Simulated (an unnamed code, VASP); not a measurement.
Two plane-wave programs on TiTe2

Contents of INCAR:

```
PREC     = Accurate       # precision mode
ENCUT    = 520            # plane-wave cutoff, eV
EDIFF    = 1E-6           # SCF threshold, eV
ISMEAR   = -1             # smearing method
SIGMA    = 0.05           # smearing width, eV
LREAL    = False          # projectors in reciprocal space
LASPH    = True           # aspherical terms in the spheres
NELM     = 150            # most SCF steps
ALGO     = Normal         # electronic algorithm
ISIF     = 2              # what is computed and relaxed
LWAVE    = False          # write WAVECAR
LCHARG   = False          # write CHGCAR
LNONCOLLINEAR= True           # non-collinear magnetism
MAGMOM   = 0 0 0 0 0 0 0 0 0 # initial moments
LORBIT   = 11             # projections on sites
LSORBIT  = True           # spin-orbit coupling
GGA_COMPAT= False        
LORBMOM  = True         
LMAXMIX  = 4              # l up to which the mixer works
GGA      = PE             # functional
NBANDS   = 37             # bands
```

KPOINTS

```
regular mesh
0
Gamma
  6 6 3
```

Contents of POSCAR:

```
TiTe2
1.0
    3.7770000000      0.0000000000      0.0000000000
   -1.8885000000      3.2709779501      0.0000000000
    0.0000000000      0.0000000000      6.4980000000
Te Ti
2 1
Direct
    0.3333333333      0.6666666667      0.7372000000
    0.6666666667      0.3333333333      0.2628000000
    0.0000000000      0.0000000000      0.0000000000
```

input.yaml

```yaml
crystal:
  lattice:
    - [3.777, 0.0, 0.0]
    - [-1.8885, 3.2709779501, 0.0]
    - [0.0, 0.0, 6.498]
  atoms:
    - { symbol: Te, position: [0.3333333333, 0.6666666667, 0.7372] }
    - { symbol: Te, position: [0.6666666667, 0.3333333333, 0.2628] }
    - { symbol: Ti, position: [0.0, 0.0, 0.0] }
hamiltonian:
  xc: pbe
  pseudopotentials: { kind: paw_fr }
magnetization:
  noncollinear: true
  spin_orbit: true
kpoints:
  mp_grid: { grid: [6, 6, 3] }
  band_path:
    path:
      - [[0.0, 0.0, 0.0], [0.5, 0.0, 0.0], [0.3333333333, 0.3333333333, 0.0], [0.0, 0.0, 0.0], [0.0, 0.0, 0.5], [0.5, 0.0, 0.5], [0.3333333333, 0.3333333333, 0.5], [0.0, 0.0, 0.5]]
      - [[0.5, 0.0, 0.5], [0.5, 0.0, 0.0]]
      - [[0.3333333333, 0.3333333333, 0.0], [0.3333333333, 0.3333333333, 0.5]]
    npoints: 14
scf:
  occupations: { method: fermi_dirac, width: 0.05 }
  n_extra_bands: 7
output:
  forces: true
  stress: true
  eigenvalues: true
  fatbands: true
```

Alike in both runs: functional PBE; k mesh 6 × 6 × 3; occupations fermi-dirac, width 0.05 eV; non-collinear spin, spin-orbit coupling.

|  | VASP | unnamed code |
| --- | --- | --- |
| version | VASP 6.6.1 | unnamed code |
| potentials or method | VASP PAW PBE potentials, release 64 (Te, Ti_sv) | unnamed-code PAW |
| plane-wave cutoff (eV) | 520 | 420 |
| valence electrons in the cell | 24 | 44 |
| task | single point | band structure |

The unnamed code gave:

* pressure (GPa): 0.9
* traceless stress, the component that is largest in VASP (GPa): 0.15
* rms of the force components (eV/Å): 0.014

**Question.** Estimate VASP's values.

**Answer.** Pressure (GPa): 0.9; traceless stress, the component that is largest in VASP (GPa): 0.16; rms of the force components (eV/Å): 0.007.

Atom by atom the forces differ by 0.007 eV/Å (rms over components). VASP's potentials hold 24 valence electrons a cell and the unnamed code's 44, so a difference there can come from the potentials and not from the codes.

Run times:

|  | VASP | unnamed code |
| --- | --- | --- |
| wall time | not given | 38 s |
| run on | 1 core | 2 threads |
| processor | AMD EPYC 9R45 (Zen 5) | AMD EPYC 9R14 (Zen 4) |
| launch command | `mpirun -np 1 vasp_ncl > vasp.out` | `dft run input.yaml --threads 2 --pin off --max-ram 5632MiB --backend cpu --events-out ev --progress --plain --runs-dir out` |

Each run was timed once on a host shared with other jobs, which can slow it. A time includes anything else that the run computed. The unnamed code was a development build.
